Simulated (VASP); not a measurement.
# InSe in VASP: single point with LDA

Aim: the single point of InSe with LDA.

Program: VASP 6.6.1. These are calculated values, not measurements. Logs are shortened: lines on timing, memory, paths and dates and some standing lists are left out, and cuts for length are marked.

### 1 The cell of the first run

The cell holds a slab with vacuum, 4 atoms: a = 3.966 Å, b = 3.966 Å, c = 30.110 Å, α = 90.00°, β = 90.00°, γ = 120.00°.

### 2 Single point, LDA

INCAR reads:

```
SYSTEM = InSe
PREC = Accurate
ENCUT = 400
EDIFF = 1E-6
ISMEAR = 0
SIGMA = 0.04
LREAL = .FALSE.
LASPH = .TRUE.
NELM = 120
ALGO = Normal
ISIF = 2
LWAVE = .FALSE.
LCHARG = .TRUE.
LDIPOL = .TRUE.
IDIPOL = 3
DIPOL = 0.5 0.5 0.339
GGA = CA
LELF = .TRUE.
LVHAR = .TRUE.
LVACPOTAV = .TRUE.
NBANDS = 27
GGA_COMPAT = .FALSE.
NELMDL = -8
```

KPOINTS reads:

```
Automatic mesh
0
G
  12 12 1
  0 0 0
```

POSCAR reads:

```
InSe
1.0
    3.9657866419      0.0000000000      0.0000000000
   -1.9828933210      3.4344719779      0.0000000000
    0.0000000000      0.0000000000     30.1100000000
Se In
2 2
Direct
    0.6666666667      0.3333333333      0.2512258334
    0.6666666667      0.3333333333      0.4265021360
    0.3333333333      0.6666666667      0.2933033911
    0.3333333333      0.6666666667      0.3842987297
```

Potentials or basis: VASP PAW LDA potentials, release 64 (Se, In_d).

On the command line:

```bash
$ cat potpaw_LDA.64/Se/POTCAR potpaw_LDA.64/In_d/POTCAR > POTCAR
$ mpirun -np 1 vasp_std > vasp.out
```

OUTCAR:

```text
SYSTEM = InSe
   PREC = Accurate
   ENCUT = 400
   EDIFF = 1E-6
   ISMEAR = 0
   LREAL = .FALSE.
   LASPH = .TRUE.
   NELM = 120
   ISIF = 2
   GGA = CA
   NELMDL = -8

 ion  position               nearest neighbor table
   1  0.667  0.333  0.251-   3 2.62   3 2.62   3 2.62
   2  0.667  0.333  0.427-   4 2.62   4 2.62   4 2.62
   3  0.333  0.667  0.293-   1 2.62   1 2.62   1 2.62   4 2.74
   4  0.333  0.667  0.384-   2 2.62   2 2.62   2 2.62   3 2.74

  LATTYP: Found a hexagonal cell.
 ALAT       =     3.9657866419
 C/A-ratio  =     7.5924407233

  Lattice vectors:

 A1 = (   3.9657866419,   0.0000000000,   0.0000000000)
 A2 = (  -1.9828933210,   3.4344719779,   0.0000000000)
 A3 = (   0.0000000000,   0.0000000000,  30.1100000000)

Analysis of symmetry for initial positions (statically):
=====================================================================
 Subroutine PRICEL returns:
 Original cell was already a primitive cell.

 Routine SETGRP: Setting up the symmetry group for a
 hexagonal supercell.

 Subroutine GETGRP returns: Found  6 space group operations
 (whereof  6 operations were pure point group operations)
 out of a pool of 24 trial point group operations.

The static configuration has the point symmetry C_3v.

Analysis of symmetry for dynamics (positions and initial velocities):
=====================================================================
 Subroutine PRICEL returns:
 Original cell was already a primitive cell.

 Routine SETGRP: Setting up the symmetry group for a
 hexagonal supercell.

 Subroutine GETGRP returns: Found  6 space group operations
 (whereof  6 operations were pure point group operations)
 out of a pool of 24 trial point group operations.

The dynamic configuration has the point symmetry C_3v.

 Subroutine INISYM returns: Found  6 space group operations
 (whereof  6 operations are pure point group operations),
 and found     1 'primitive' translations

----------------------------------------------------------------------------------------

                                     Primitive cell

  volume of cell :     410.1097

  direct lattice vectors                    reciprocal lattice vectors
     3.965786642  0.000000000  0.000000000     0.252156783  0.145582786  0.000000000
    -1.982893321  3.434471978  0.000000000     0.000000000  0.291165573  0.000000000
     0.000000000  0.000000000 30.110000000     0.000000000  0.000000000  0.033211558

  length of vectors
     3.965786642  3.965786642 30.110000000     0.291165573  0.291165573  0.033211558

  position of ions in fractional coordinates (direct lattice)
     0.666666667  0.333333333  0.251225833
     0.666666667  0.333333333  0.426502136
     0.333333333  0.666666667  0.293303391
     0.333333333  0.666666667  0.384298730

  ion indices of the primitive-cell ions
   primitive index   ion index
                 1           1
                 2           2
                 3           3
                 4           4

----------------------------------------------------------------------------------------

 KPOINTS: Automatic mesh

Automatic generation of k-mesh.
 Grid dimensions read from file:
 generate k-points for:   12   12    1

 Generating k-lattice:

  Cartesian coordinates                     Fractional coordinates (reciprocal lattice)
     0.021013065  0.012131899  0.000000000     0.083333333  0.000000000  0.000000000
     0.000000000  0.024263798  0.000000000     0.000000000  0.083333333  0.000000000
     0.000000000  0.000000000  0.033211558     0.000000000  0.000000000  1.000000000

  Length of vectors
     0.024263798  0.024263798  0.033211558

  Shift w.r.t. Gamma in fractional coordinates (k-lattice)
     0.000000000  0.000000000  0.000000000

 Subroutine IBZKPT returns following result:
 ===========================================

 Found     19 irreducible k-points:

 Following reciprocal coordinates:
            Coordinates               Weight
  0.000000  0.000000  0.000000      1.000000
  0.083333  0.000000  0.000000      6.000000
  0.166667  0.000000  0.000000      6.000000
  0.250000  0.000000  0.000000      6.000000
  0.333333  0.000000  0.000000      6.000000
  0.416667  0.000000  0.000000      6.000000
[... 11 lines left out ...]
  0.333333  0.250000  0.000000     12.000000
  0.333333  0.333333  0.000000      2.000000
   k-points           NKPTS =     19   k-points in BZ     NKDIM =     19   number of bands    NBANDS=     27
   number of dos      NEDOS =    301   number of ions     NIONS =      4
   total plane-waves  NPLWV = 153664
   dimension x,y,z NGX =    28 NGY =   28 NGZ =  196
   dimension x,y,z NGXF=    56 NGYF=   56 NGZF=  392
   ions per type =               2   2
   NGX,Y,Z   is equivalent  to a cutoff of  11.74, 11.74, 10.82 a.u.
   NGXF,Y,Z  is equivalent  to a cutoff of  23.48, 23.48, 21.64 a.u.
 SYSTEM =  InSe
   PREC   = accura    normal or accurate (medium, high low for compatibility)
   ISTART =      0    job   : 0-new  1-cont  2-samecut
   ICHARG =      2    charge: 1-file 2-atom 10-const
   ISPIN  =      1    spin polarized calculation?
   LNONCOLLINEAR =      F non collinear calculations
   LSORBIT =      F    spin-orbit coupling
   LASPH  =      T    aspherical Exc in radial PAW
   ENCUT  =  400.0 eV  29.40 Ry    5.42 a.u.   6.47  6.47 49.10*2*pi/ulx,y,z
   NELM   =    120;   NELMIN=  2; NELMDL= -8     # of ELM steps
   EDIFF  = 0.1E-05   stopping-criterion for ELM
   LREAL  =      F    real-space projection
   EDIFFG = 0.1E-04   stopping-criterion for IOM
   NSW    =      0    number of steps for IOM
   IBRION =     -1    ionic relax: 0-MD 1-quasi-New 2-CG
   NFREE  =      0    steps in history (QN), initial steepest desc. (CG)
   ISIF   =      2    stress and relaxation
   ISYM   =      2    0-nonsym 1-usesym 2-fastsym
   POTIM  = 0.5000    time-step for ionic-motion
   TEBEG  =    0.0;   TEEND  =   0.0 temperature during run
   PSTRESS=    0.0 pullay stress
   NELECT =      38.0000    total number of electrons
   NUPDOWN=      -1.0000    fix difference up-down
   EMIN   =  10.00;   EMAX   =-10.00  energy-range for DOS
   EFERMI =   0.00;   METHOD = LEGACY
   ISMEAR =     0;   SIGMA  =   0.04  broadening in eV -4-tet -1-fermi 0-gaus
   EFERMI_NEDOS =   21; number of points for ismear=-14 and -15
   IALGO  =     38    algorithm
   IMIX   =      4    mixing-type and parameters
     AMIX     =   0.40;   BMIX     =  1.00
     AMIX_MAG =   1.60;   BMIX_MAG =  1.00
  volume/ion in A,a.u.               =     102.53       691.89
  Fermi-wavevector in a.u.,A,eV,Ry     =   0.740803  1.399914  7.466727  0.548789
  Thomas-Fermi vector in A             =   1.835292
   LORBIT       =      0    0 simple, 1 ext, 2 COOP (PROOUT), +10 PAW based schemes
   GGA     = CA    functional components
   LHFCALC =     F    Hartree Fock is set to
   AEXX    =    0.0000 exact exchange contribution
   IVDW    =     0    specifies the selected vdW correction
   LEPSILON=     F    determine dielectric tensor
   LRPA    =     F    only Hartree local field effects (RPA)
 non-spin polarized calculation
 Gauss-broadening in eV      SIGMA  =   0.04
  energy-cutoff  :      400.00
  volume of cell :      410.11
 maximum number of plane-waves:      7539
 NGX is ok and might be reduce to    28
   NGX = 13   NGY = 13   NGZ = 99

 dipolmoment           0.000000      0.000000     -0.000002 electrons x Angstroem

 number of electron      38.0000007 magnetization

 dipolmoment           0.000000      0.000000      0.000626 electrons x Angstroem

 Free energy of the ion-electron system (eV)
  ---------------------------------------------------
  ext. energy  EPLUGINS =         0.00000000
  ---------------------------------------------------
  free energy    TOTEN  =       -16.53073091 eV

  energy without entropy =      -16.53073091  energy(sigma->0) =      -16.53073091

 E-fermi :  -3.2754     XC(G=0):  -2.9352

 val. band max:       -3.5170997473   @ k =   0.0833   0.0833   0.0000
 cond. band min:      -1.8955195608   @ k =   0.0000   0.0000   0.0000
 fundamental gap:      1.6215801866
 Fermi energy:        -3.2753969475

 k-point     1 :       0.0000    0.0000    0.0000
  band No.  band energies     occupation
      1     -17.5669      2.00000
      2     -17.3467      2.00000
      3     -17.3467      2.00000
      4     -17.2457      2.00000
      5     -17.2457      2.00000
      6     -17.2354      2.00000
[... 19 lines left out ...]
     26       2.7696      0.00000
     27       2.8797      0.00000

 k-point     2 :       0.0833    0.0000    0.0000
  band No.  band energies     occupation
      1     -17.5668      2.00000
      2     -17.3790      2.00000
      3     -17.3455      2.00000
      4     -17.2874      2.00000
      5     -17.2401      2.00000
      6     -17.2386      2.00000
[... 19 lines left out ...]
     26       2.6055      0.00000
     27       2.8570      0.00000

 k-point     3 :       0.1667    0.0000    0.0000
  band No.  band energies     occupation
      1     -17.5727      2.00000
      2     -17.4459      2.00000
      3     -17.3757      2.00000
      4     -17.3435      2.00000
      5     -17.2453      2.00000
      6     -17.2252      2.00000
[... 19 lines left out ...]
     26       2.6326      0.00000
     27       3.1045      0.00000

 k-point     4 :       0.2500    0.0000    0.0000
  band No.  band energies     occupation
      1     -17.6050      2.00000
      2     -17.4902      2.00000
      3     -17.4649      2.00000
      4     -17.3428      2.00000
      5     -17.2540      2.00000
      6     -17.2046      2.00000
[... 19 lines left out ...]
     26       2.8497      0.00000
     27       3.5201      0.00000
[... 366 lines left out ...]
      4     -17.3629      2.00000
      5     -17.2482      2.00000
      6     -17.1850      2.00000
[... 19 lines left out ...]
     26       3.9422      0.00000
     27       4.1650      0.00000

 k-point    18 :       0.3333    0.2500    0.0000
  band No.  band energies     occupation
      1     -17.7087      2.00000
      2     -17.6010      2.00000
      3     -17.4953      2.00000
      4     -17.3685      2.00000
      5     -17.2439      2.00000
      6     -17.1852      2.00000
[... 19 lines left out ...]
     26       4.2925      0.00000
     27       4.3149      0.00000

 k-point    19 :       0.3333    0.3333    0.0000
  band No.  band energies     occupation
      1     -17.7115      2.00000
      2     -17.6056      2.00000
      3     -17.4947      2.00000
      4     -17.3726      2.00000
      5     -17.2374      2.00000
      6     -17.1909      2.00000
[... 19 lines left out ...]
     26       4.1366      0.00000
     27       4.4762      0.00000

------------------------ aborting loop because EDIFF is reached ----------------------------------------

  FORCE on cell =-STRESS in cart. coord.  units (eV):
  Direction    XX          YY          ZZ          XY          YZ          ZX
  --------------------------------------------------------------------------------------
  -------------------------------------------------------------------------------------
  Total       -0.1739538     -0.1739538      0.0282866      0.0000000      0.0000000     -0.0000000
  in kB       -0.6795861     -0.6795861      0.1105074      0.0000000      0.0000000     -0.0000000
  external PRESSURE =      -0.4162216 kB  Pullay stress =       0.0000000 kB

 VOLUME and BASIS-vectors are now :
 -----------------------------------------------------------------------------
  energy-cutoff  :      400.00
  volume of cell :      410.11
      direct lattice vectors                 reciprocal lattice vectors
     3.965786642  0.000000000  0.000000000     0.252156783  0.145582786  0.000000000
    -1.982893321  3.434471978  0.000000000     0.000000000  0.291165573  0.000000000
     0.000000000  0.000000000 30.110000000     0.000000000  0.000000000  0.033211558

 POSITION                                       TOTAL-FORCE (eV/Angst)
 -----------------------------------------------------------------------------------
      1.98289      1.14482      7.56441        -0.000000      0.000000     -0.034421
      1.98289      1.14482     12.84198         0.000000     -0.000000      0.007799
     -0.00000      2.28965      8.83137        -0.000000      0.000000      0.026272
     -0.00000      2.28965     11.57123        -0.000000      0.000000      0.000350
 -----------------------------------------------------------------------------------
    total drift:                               -0.000001      0.000001      0.000092

  FREE ENERGIE OF THE ION-ELECTRON SYSTEM (eV)
  ---------------------------------------------------
  free  energy   TOTEN  =       -16.5307309109 eV

  energy  without entropy=      -16.5307309109  energy(sigma->0) =      -16.53073091

 vacuum level on the upper side and lower side of the slab         2.667         2.658
```

Run time: 4.2 min. Hardware: 1 thread of Intel Xeon 8481C, shared host; peak memory 0.37 GiB.

What came out:

| Quantity | Value |
| --- | --- |
| Free energy | -16.5307 eV |
| Largest force | 0.034 eV/Å |
| Band gap on the k mesh | 1.62 eV (least direct gap 1.71 eV) |

Forces on the atoms (eV/Å):
```
Se   0.000  0.000 -0.034
Se   0.000  0.000  0.008
In   0.000  0.000  0.026
In   0.000  0.000  0.000
```

Caveat: spin-orbit coupling is left out, which moves the levels of the heavy elements.
